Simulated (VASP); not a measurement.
Runs of VASP 6.6.1 on W. The structure is that of space group Im-3m (No. 229), or close to it. The cells are those of the table. 

```tsv
task	cell	gap on the mesh (eV)	pressure (GPa)
single point	a = 2.757 Å, angles 109.5°, 1 atom	none	0.5
single point	a = 2.729 Å, angles 109.5°, 1 atom	none	10.5
relaxation of cell and atoms	relaxed from a = 2.741 Å, angles 109.5°, 1 atom	none	0.0
single point	a = 2.837 Å, angles 109.5°, 1 atom	none	(a)
single point	a = 2.672 Å, angles 109.5°, 1 atom	none	36.0
```

Alike in all rows: level PBE; potentials or basis VASP PAW PBE potentials, release 64 (W_sv); no spin polarisation; k mesh 18 × 18 × 18; cutoff (eV) 500; smearing gaussian 0.1 eV.

Task: Fill in the values left out.

Result: (a) -21.5.

Caveats: spin-orbit coupling is left out, which moves the levels of the heavy elements; the cell stands under pressure (at least some runs); the cell stands under tension (at least some runs).

A k mesh can miss the band edges, and the runs leave out spin-orbit coupling on W.

A gap of «none» marks levels without a gap at the run's occupations.

Wall time of the runs: PBE cell relaxation, 29 s; PBE single point (4 runs), 27 to 36 s each. They ran on one MPI rank of various AMD EPYC and Intel Xeon processors. Launch command: `mpirun -np 1 vasp_std > vasp.out`. Each time covers all that its run computed. The hosts were shared, so the times are rough.
